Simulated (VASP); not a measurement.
Wanted: the native input for a VASP 6.6.1 run.

| Item | Value |
| --- | --- |
| Task | single point |
| Functional | PBEsol |
| Potentials or basis | VASP PAW PBE potentials, release 64 (V_sv, N) |
| Cutoff | 600 eV |
| k mesh | 6 × 6 × 6 |
| Occupations | gaussian, width 0.2 eV |
| Spin | no spin polarisation |
| Dipole correction | no |
| Further INCAR settings | ALGO = Normal; EDIFF = 1e-06; NBANDS = 32 |

The structure of VN2 lies in POSCAR:

```
VN2
1.0
   -2.1507500000      2.1507500000      2.4913500000
    2.1507500000     -2.1507500000      2.4913500000
    2.1507500000      2.1507500000     -2.4913500000
V N
2 4
Direct
    0.2500000000      0.2500000000      0.0000000000
    0.7500000000      0.7500000000      0.0000000000
    0.1151000000      0.6151000000      0.7302000000
    0.6151000000      0.8849000000      0.5000000000
    0.8849000000      0.3849000000      0.2698000000
    0.3849000000      0.1151000000      0.5000000000
```

These files were run (other wordings do the same):

INCAR

```
SYSTEM = VN2
  PREC = Accurate
  ENCUT = 600
  EDIFF = 1E-6
  ISMEAR = 0
  SIGMA = 0.2
  LREAL = .False.
  LASPH = .True.
  NELM = 120
  ALGO = Normal
  ISIF = 2
  LWAVE = .False.
  LCHARG = .False.
  GGA = PS
  NBANDS = 32
  GGA_COMPAT = .False.
```

KPOINTS

```
Automatic mesh
0
Gamma
  6 6 6
  0 0 0
```

Potentials or basis: VASP PAW PBE potentials, release 64 (V_sv, N).

Run with:

```sh
$ cat potpaw_PBE.64/V_sv/POTCAR potpaw_PBE.64/N/POTCAR > POTCAR
$ mpirun -np 1 vasp_std > vasp.out
```

It gave:

```json
{
 "Pressure": "-11.0 GPa",
 "Largest force": "0.396 eV/Å",
 "Band gap on the k mesh": "zero (bands 23 and 24 overlap by 0.28 eV)"
}
```

Caveat: the cell stands under tension; the PAW data sets were made with another functional, which shifts forces and pressure a little; the run has no spin polarisation.

Wall time 33 s on 1 thread of Intel Xeon 8481C, with other jobs on the host, peak memory 0.2 GiB.
